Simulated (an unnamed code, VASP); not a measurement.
# Zr2Pb3C3 in VASP and in the unnamed code

```
CELL_PARAMETERS angstrom
7.42068 0.00000 0.00000
-3.71034 6.42649 0.00000
0.00000 0.00000 3.96037
ATOMIC_POSITIONS crystal
Zr 0.33333 0.66667 0.00000
Zr 0.66667 0.33333 0.00000
Pb 0.50000 0.00000 0.50000
Pb 0.00000 0.50000 0.50000
Pb 0.50000 0.50000 0.50000
C 0.00000 0.00000 0.50000
C 0.00000 0.00000 0.16791
C 0.00000 0.00000 0.83209
```

Alike in both runs: functional PBE; k mesh 3 × 3 × 4; occupations gaussian, width 0.1 eV; no spin polarisation.

The unnamed code relaxed the structure, and its values are those at the end. VASP's run is a single point on that final structure, the one shown.

|  | VASP | unnamed code |
| --- | --- | --- |
| version | VASP 6.6.1 | unnamed code |
| potentials or method | VASP PAW PBE potentials, release 64 (Zr_sv, Pb_d, C) | scalar-relativistic, plane waves, PAW |
| plane-wave cutoff (eV) | 600 | 420 |
| valence electrons in the cell | 78 | 78 |

The unnamed code gave:

```
gap on the k mesh at the Fermi level (eV) : none
pressure (GPa)                            : 0.2
rms of the force components (eV/Å)        : 0.006
```

Task: What did VASP give for the same quantities?

Result: gap on the k mesh at the Fermi level (eV): none; pressure (GPa): 0.2; rms of the force components (eV/Å): 0.007.

A gap of «none» marks a metal or a gap that the smearing closes.

The k mesh is coarse, so the values compare programs but aren't converged. Neither program's run includes spin-orbit coupling.

Time and hardware:

- unnamed code: 23 s of wall time on 1 thread of an Intel Xeon Platinum 8488C (Sapphire Rapids), started by `dft run input.yaml --threads 1 --pin off --max-ram 2560MiB --backend cpu --events-out ev --progress --plain --runs-dir out`.

Each run was timed once on a host shared with other jobs, which can slow it. The unnamed code's time covers its whole relaxation, of 5 steps. The unnamed code was a development build.
